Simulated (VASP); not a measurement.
# WSeS in VASP: notebook

Runs on WSeS. Level: PBE+D3(BJ). Tasks: single point.

Program: VASP 6.6.1. These are calculated values, not measurements. Logs are shortened: lines on timing, memory, paths and dates and some standing lists are left out, and cuts for length are marked.

### Step 1. The cell of the first run

The cell holds a slab with vacuum, 3 atoms: a = 3.093 Å, b = 3.093 Å, c = 32.000 Å, α = 90.00°, β = 90.00°, γ = 120.00°.

### Step 2. Single point, PBE+D3(BJ)

INCAR

```
SYSTEM = WSeS
  ALGO = Normal
  DIPOL = 0.5 0.5 0.500
  EDIFF = 1E-6
  ENCUT = 400
  GGA = PE
  GGA_COMPAT = .False.
  IDIPOL = 3
  ISIF = 2
  ISMEAR = 0
  IVDW = 12
  LASPH = .True.
  LCHARG = .True.
  LDIPOL = .True.
  LELF = .True.
  LREAL = .False.
  LVACPOTAV = .True.
  LVHAR = .True.
  LWAVE = .False.
  NBANDS = 20
  NELM = 120
  NELMDL = -8
  PREC = Accurate
  SIGMA = 0.02
```

KPOINTS

```
k-points
0
Gamma
  12 12 1
  0 0 0
```

POSCAR

```
WSeS
1.0
    3.0930000000      0.0000000000      0.0000000000
   -1.5465000000      2.6786165739      0.0000000000
    0.0000000000      0.0000000000     32.0000000000
W S Se
1 1 1
Direct
    0.0000000000      0.0000000000      0.5017373861
    0.3333333333      0.6666666667      0.5482711738
    0.3333333333      0.6666666667      0.4498961738
```

Potentials or basis: VASP PAW PBE potentials, release 64 (W_sv, S, Se).

Launch:

```
cat potpaw_PBE.64/W_sv/POTCAR potpaw_PBE.64/S/POTCAR potpaw_PBE.64/Se/POTCAR > POTCAR
mpirun -np 1 vasp_std > vasp.out
```

OUTCAR:

```text
SYSTEM = WSeS
   EDIFF = 1E-6
   ENCUT = 400
   GGA = PE
   ISIF = 2
   ISMEAR = 0
   IVDW = 12
   LASPH = .True.
   LREAL = .False.
   NELM = 120
   NELMDL = -8
   PREC = Accurate
 IVDW          = 12

 ion  position               nearest neighbor table
   1  0.000  0.000  0.502-   2 2.33   2 2.33   2 2.33   3 2.44   3 2.44   3 2.44
   2  0.333  0.667  0.548-   1 2.33   1 2.33   1 2.33
   3  0.333  0.667  0.450-   1 2.44   1 2.44   1 2.44

  LATTYP: Found a hexagonal cell.
 ALAT       =     3.0930000000
 C/A-ratio  =    10.3459424507

  Lattice vectors:

 A1 = (   3.0930000000,   0.0000000000,   0.0000000000)
 A2 = (  -1.5465000000,   2.6786165739,   0.0000000000)
 A3 = (   0.0000000000,   0.0000000000,  32.0000000000)

Analysis of symmetry for initial positions (statically):
=====================================================================
 Subroutine PRICEL returns:
 Original cell was already a primitive cell.

 Routine SETGRP: Setting up the symmetry group for a
 hexagonal supercell.

 Subroutine GETGRP returns: Found  6 space group operations
 (whereof  6 operations were pure point group operations)
 out of a pool of 24 trial point group operations.

The static configuration has the point symmetry C_3v.

Analysis of symmetry for dynamics (positions and initial velocities):
=====================================================================
 Subroutine PRICEL returns:
 Original cell was already a primitive cell.

 Routine SETGRP: Setting up the symmetry group for a
 hexagonal supercell.

 Subroutine GETGRP returns: Found  6 space group operations
 (whereof  6 operations were pure point group operations)
 out of a pool of 24 trial point group operations.

The dynamic configuration has the point symmetry C_3v.

 Subroutine INISYM returns: Found  6 space group operations
 (whereof  6 operations are pure point group operations),
 and found     1 'primitive' translations

----------------------------------------------------------------------------------------

                                     Primitive cell

  volume of cell :     265.1188

  direct lattice vectors                    reciprocal lattice vectors
     3.093000000  0.000000000  0.000000000     0.323310702  0.186663521  0.000000000
    -1.546500000  2.678616574  0.000000000     0.000000000  0.373327041  0.000000000
     0.000000000  0.000000000 32.000000000     0.000000000  0.000000000  0.031250000

  length of vectors
     3.093000000  3.093000000 32.000000000     0.373327041  0.373327041  0.031250000

  position of ions in fractional coordinates (direct lattice)
     0.000000000  0.000000000  0.501737386
     0.333333333  0.666666667  0.548271174
     0.333333333  0.666666667  0.449896174

  ion indices of the primitive-cell ions
   primitive index   ion index
                 1           1
                 2           2
                 3           3

----------------------------------------------------------------------------------------

 KPOINTS: k-points

Automatic generation of k-mesh.
 Grid dimensions read from file:
 generate k-points for:   12   12    1

 Generating k-lattice:

  Cartesian coordinates                     Fractional coordinates (reciprocal lattice)
     0.026942558  0.015555293  0.000000000     0.083333333  0.000000000  0.000000000
     0.000000000  0.031110587  0.000000000     0.000000000  0.083333333  0.000000000
     0.000000000  0.000000000  0.031250000     0.000000000  0.000000000  1.000000000

  Length of vectors
     0.031110587  0.031110587  0.031250000

  Shift w.r.t. Gamma in fractional coordinates (k-lattice)
     0.000000000  0.000000000  0.000000000

 Subroutine IBZKPT returns following result:
 ===========================================

 Found     19 irreducible k-points:

 Following reciprocal coordinates:
            Coordinates               Weight
  0.000000  0.000000  0.000000      1.000000
  0.083333  0.000000  0.000000      6.000000
  0.166667  0.000000  0.000000      6.000000
  0.250000 -0.000000  0.000000      6.000000
  0.333333 -0.000000  0.000000      6.000000
  0.416667  0.000000  0.000000      6.000000
[... 11 lines left out ...]
  0.333333  0.250000  0.000000     12.000000
  0.333333  0.333333  0.000000      2.000000
   k-points           NKPTS =     19   k-points in BZ     NKDIM =     19   number of bands    NBANDS=     20
   number of dos      NEDOS =    301   number of ions     NIONS =      3
   total plane-waves  NPLWV =  84000
   dimension x,y,z NGX =    20 NGY =   20 NGZ =  210
   dimension x,y,z NGXF=    40 NGYF=   40 NGZF=  420
   ions per type =               1   1   1
   NGX,Y,Z   is equivalent  to a cutoff of  10.75, 10.75, 10.91 a.u.
   NGXF,Y,Z  is equivalent  to a cutoff of  21.50, 21.50, 21.82 a.u.
 SYSTEM =  WSeS
   PREC   = accura    normal or accurate (medium, high low for compatibility)
   ISTART =      0    job   : 0-new  1-cont  2-samecut
   ICHARG =      2    charge: 1-file 2-atom 10-const
   ISPIN  =      1    spin polarized calculation?
   LNONCOLLINEAR =      F non collinear calculations
   LSORBIT =      F    spin-orbit coupling
   LASPH  =      T    aspherical Exc in radial PAW
   ENCUT  =  400.0 eV  29.40 Ry    5.42 a.u.   5.04  5.04 52.18*2*pi/ulx,y,z
   NELM   =    120;   NELMIN=  2; NELMDL= -8     # of ELM steps
   EDIFF  = 0.1E-05   stopping-criterion for ELM
   LREAL  =      F    real-space projection
   EDIFFG = 0.1E-04   stopping-criterion for IOM
   NSW    =      0    number of steps for IOM
   IBRION =     -1    ionic relax: 0-MD 1-quasi-New 2-CG
   NFREE  =      0    steps in history (QN), initial steepest desc. (CG)
   ISIF   =      2    stress and relaxation
   ISYM   =      2    0-nonsym 1-usesym 2-fastsym
   POTIM  = 0.5000    time-step for ionic-motion
   TEBEG  =    0.0;   TEEND  =   0.0 temperature during run
   PSTRESS=    0.0 pullay stress
   NELECT =      26.0000    total number of electrons
   NUPDOWN=      -1.0000    fix difference up-down
   EMIN   =  10.00;   EMAX   =-10.00  energy-range for DOS
   EFERMI =   0.00;   METHOD = LEGACY
   ISMEAR =     0;   SIGMA  =   0.02  broadening in eV -4-tet -1-fermi 0-gaus
   EFERMI_NEDOS =   21; number of points for ismear=-14 and -15
   IALGO  =     38    algorithm
   IMIX   =      4    mixing-type and parameters
     AMIX     =   0.40;   BMIX     =  1.00
     AMIX_MAG =   1.60;   BMIX_MAG =  1.00
  volume/ion in A,a.u.               =      88.37       596.37
  Fermi-wavevector in a.u.,A,eV,Ry     =   0.754952  1.426652  7.754667  0.569952
  Thomas-Fermi vector in A             =   1.852736
   LORBIT       =      0    0 simple, 1 ext, 2 COOP (PROOUT), +10 PAW based schemes
   GGA     = PE    functional components
   LHFCALC =     F    Hartree Fock is set to
   AEXX    =    0.0000 exact exchange contribution
   IVDW    =    12    specifies the selected vdW correction
   LEPSILON=     F    determine dielectric tensor
   LRPA    =     F    only Hartree local field effects (RPA)
 non-spin polarized calculation
 Gauss-broadening in eV      SIGMA  =   0.02
  energy-cutoff  :      400.00
  volume of cell :      265.12
 maximum number of plane-waves:      4863
   NGX = 11   NGY = 11   NGZ =105

 number of electron      25.9999994 magnetization

 dipolmoment           0.000000      0.000000      0.032058 electrons x Angstroem

 Free energy of the ion-electron system (eV)
  ---------------------------------------------------
  ext. energy  EPLUGINS =         0.00000000
  ---------------------------------------------------
  free energy    TOTEN  =       -22.10302402 eV

  energy without entropy =      -22.10302402  energy(sigma->0) =      -22.10302402

 E-fermi :  -2.6608     XC(G=0):  -2.5646

 val. band max:       -2.9016509467   @ k =   0.3333   0.3333   0.0000
 cond. band min:      -0.9122452467   @ k =   0.1667   0.1667   0.0000
 fundamental gap:      1.9894057000
 Fermi energy:        -2.6608382822

 k-point     1 :       0.0000    0.0000    0.0000
  band No.  band energies     occupation
      1     -76.5536      2.00000
      2     -40.9688      2.00000
      3     -40.6735      2.00000
      4     -40.6735      2.00000
      5     -18.4696      2.00000
      6     -16.6133      2.00000
[... 12 lines left out ...]
     19       2.3196      0.00000
     20       2.4346      0.00000

 k-point     2 :       0.0833    0.0000    0.0000
  band No.  band energies     occupation
      1     -76.5518      2.00000
      2     -40.9625      2.00000
      3     -40.7060      2.00000
      4     -40.6808      2.00000
      5     -18.3349      2.00000
      6     -16.5585      2.00000
[... 12 lines left out ...]
     19       2.4760      0.00000
     20       2.6100      0.00000

 k-point     3 :       0.1667    0.0000    0.0000
  band No.  band energies     occupation
      1     -76.5470      2.00000
      2     -40.9451      2.00000
      3     -40.7941      2.00000
      4     -40.7010      2.00000
      5     -17.9491      2.00000
      6     -16.4029      2.00000
[... 12 lines left out ...]
     19       2.9149      0.00000
     20       3.0460      0.00000

 k-point     4 :       0.2500   -0.0000    0.0000
  band No.  band energies     occupation
      1     -76.5404      2.00000
      2     -40.9215      2.00000
      3     -40.9123      2.00000
      4     -40.7283      2.00000
      5     -17.3673      2.00000
      6     -16.1733      2.00000
[... 12 lines left out ...]
     19       3.6249      0.00000
     20       3.6804      0.00000

 k-point     5 :       0.3333   -0.0000    0.0000
  band No.  band energies     occupation
      1     -76.5338      2.00000
      2     -41.0283      2.00000
      3     -40.8975      2.00000
      4     -40.7555      2.00000
      5     -16.6904      2.00000
      6     -15.9187      2.00000
[... 12 lines left out ...]
     19       4.2468      0.00000
     20       4.5379      0.00000

 k-point     6 :       0.4167    0.0000    0.0000
  band No.  band energies     occupation
      1     -76.5290      2.00000
      2     -41.1118      2.00000
      3     -40.8800      2.00000
      4     -40.7753      2.00000
      5     -16.0950      2.00000
      6     -15.7099      2.00000
[... 12 lines left out ...]
     19       4.4243      0.00000
     20       4.8273      0.00000

 k-point     7 :       0.5000   -0.0000    0.0000
  band No.  band energies     occupation
      1     -76.5273      2.00000
      2     -41.1421      2.00000
      3     -40.8736      2.00000
      4     -40.7825      2.00000
      5     -15.8458      2.00000
      6     -15.6244      2.00000
[... 12 lines left out ...]
     19       4.7588      0.00000
     20       5.1326      0.00000
[... 162 lines left out ...]
 k-point    15 :       0.3333    0.1667    0.0000
  band No.  band energies     occupation
      1     -76.5273      2.00000
      2     -41.0840      2.00000
      3     -40.8736      2.00000
      4     -40.8437      2.00000
      5     -15.8829      2.00000
      6     -15.6005      2.00000
[... 12 lines left out ...]
     19       5.1565      0.00000
     20       5.7841      0.00000

 k-point    16 :       0.4167    0.1667    0.0000
  band No.  band energies     occupation
      1     -76.5257      2.00000
      2     -41.1041      2.00000
      3     -40.8680      2.00000
      4     -40.8564      2.00000
      5     -15.6663      2.00000
      6     -15.5126      2.00000
[... 12 lines left out ...]
     19       5.8767      0.00000
     20       6.3680      0.00000

 k-point    17 :       0.2500    0.2500    0.0000
  band No.  band energies     occupation
      1     -76.5273      2.00000
      2     -41.0564      2.00000
      3     -40.8736      2.00000
      4     -40.8723      2.00000
      5     -15.8950      2.00000
      6     -15.5923      2.00000
[... 12 lines left out ...]
     19       5.2932      0.00000
     20       5.4890      0.00000

 k-point    18 :       0.3333    0.2500    0.0000
  band No.  band energies     occupation
      1     -76.5248      2.00000
      2     -41.0620      2.00000
      3     -40.9193      2.00000
      4     -40.8649      2.00000
      5     -15.5650      2.00000
      6     -15.4409      2.00000
[... 12 lines left out ...]
     19       5.1043      0.00000
     20       6.2457      0.00000

 k-point    19 :       0.3333    0.3333    0.0000
  band No.  band energies     occupation
      1     -76.5240      2.00000
      2     -41.0263      2.00000
      3     -40.9747      2.00000
      4     -40.8617      2.00000
      5     -15.4604      2.00000
      6     -15.3606      2.00000
[... 12 lines left out ...]
     19       4.4428      0.00000
     20       6.5109      0.00000

------------------------ aborting loop because EDIFF is reached ----------------------------------------

 Edisp (eV)   -1.07075

 E8    (eV) :    -0.4962

  FORCE on cell =-STRESS in cart. coord.  units (eV):
  Direction    XX          YY          ZZ          XY          YZ          ZX
  --------------------------------------------------------------------------------------
  -------------------------------------------------------------------------------------
  Total       7.06909     7.06909     7.39042     0.00000     0.00000     0.00000
  in kB      42.72024    42.72024    44.66210     0.00000     0.00000     0.00000
  external pressure =       43.37 kB  Pullay stress =        0.00 kB

 VOLUME and BASIS-vectors are now :
 -----------------------------------------------------------------------------
  energy-cutoff  :      400.00
  volume of cell :      265.12
      direct lattice vectors                 reciprocal lattice vectors
     3.093000000  0.000000000  0.000000000     0.323310702  0.186663521  0.000000000
    -1.546500000  2.678616574  0.000000000     0.000000000  0.373327041  0.000000000
     0.000000000  0.000000000 32.000000000     0.000000000  0.000000000  0.031250000

 POSITION                                       TOTAL-FORCE (eV/Angst)
 -----------------------------------------------------------------------------------
      0.00000      0.00000     16.05560         0.000000      0.000000      0.096575
     -0.00000      1.78574     17.54468        -0.000000     -0.000000      2.305504
     -0.00000      1.78574     14.39668        -0.000000      0.000000     -2.402078
 -----------------------------------------------------------------------------------
    total drift:                               -0.000000     -0.000000     -0.000317

  FREE ENERGIE OF THE ION-ELECTRON SYSTEM (eV)
  ---------------------------------------------------
  free  energy   TOTEN  =       -23.1737693040 eV

  energy  without entropy=      -23.1737693040  energy(sigma->0) =      -23.17376930

 vacuum level on the upper side and lower side of the slab         2.850         2.150
```

Run time: 1.9 min. Hardware: 1 thread of Intel Xeon (Emerald Rapids), shared host; peak memory 0.31 GiB.

Results:

| Quantity | Value |
| --- | --- |
| Free energy | -23.1738 eV |
| Largest force | 2.402 eV/Å |
| Band gap on the k mesh | 1.99 eV (least direct gap 2.16 eV) |
| Dispersion energy per atom | -0.357 eV |

Forces in eV/Å, atoms in the order of the input:
```
W    0.000  0.000  0.097
S    0.000  0.000  2.306
Se   0.000  0.000 -2.402
```

Levels at points of the mesh, in eV from the valence-band top:
```
           k point  band 10  band 11  band 12  band 13  band 14  band 15  band 16  band 17
(0.00, 0.00, 0.00)    -2.49    -1.22    -1.22    -0.24     3.45     3.45     3.88     3.88
(0.50, 0.00, 0.00)    -3.48    -2.27    -0.98    -0.80     3.30     3.46     4.33     5.38
```

Caveat: spin-orbit coupling is left out, which moves the levels of the heavy elements.

[end of part 1 of 2]
